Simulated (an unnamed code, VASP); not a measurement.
## Two plane-wave programs on Si2Bi2S

```
Si Bi S
1.0
     3.78539    0.00000    0.00000
    -1.89270    3.27825    0.00000
     0.00000    0.00000    9.50140
Si Bi S
2 2 1
Direct
  0.66667 0.33333 0.44411
  0.33333 0.66667 0.55589
  0.66667 0.33333 0.78817
  0.33333 0.66667 0.21183
  0.00000 0.00000 0.00000
```

Change from the starting cell: species swapped into the LaAl2Ge2 type (P-3m1, No. 164).

Alike in both runs: functional PBE; k mesh 6 × 6 × 4; occupations gaussian, width 0.1 eV; no spin polarisation.

The unnamed code relaxed the structure, and its values are those at the end. VASP's run is a single point on that final structure, the one shown.

|  | VASP | unnamed code |
| --- | --- | --- |
| version | VASP 6.6.1 | unnamed code |
| potentials or method | VASP PAW PBE potentials, release 64 (Si, Bi_d, S) | scalar-relativistic, plane waves, PAW |
| plane-wave cutoff (eV) | 520 | 420 |
| valence electrons in the cell | 44 | 44 |

```csv
,VASP,unnamed code,unnamed code less VASP
gap on the k mesh at the Fermi level (eV),none,none,-
pressure (GPa),-0.1,0.0,+0.07
rms of the force components (eV/Å),0.000,0.003,+0.0029
```

A gap of «none» marks a metal or a gap that the smearing closes. With one functional, cell and mesh, what is left measures potentials, basis and numerics.

Spin-orbit coupling is off throughout.

Time and hardware:

|  | unnamed code | VASP |
| --- | --- | --- |
| wall time | 171 s | not given |
| run on | 1 thread | 1 core |
| processor | Intel Xeon at 2.5 GHz (Skylake/Cascade Lake) | Intel Xeon 8259CL |
| launch command | `dft run input.yaml --threads 1 --pin off --max-ram 2560MiB --backend cpu --events-out ev --progress --plain --runs-dir out` | `mpirun -np 1 vasp_std > vasp.out` |

Each time is that of a single run on a shared host, so it is rough. The unnamed code's time covers its whole relaxation, of 14 steps. The unnamed code was a development build. These times show the scale of the cost.
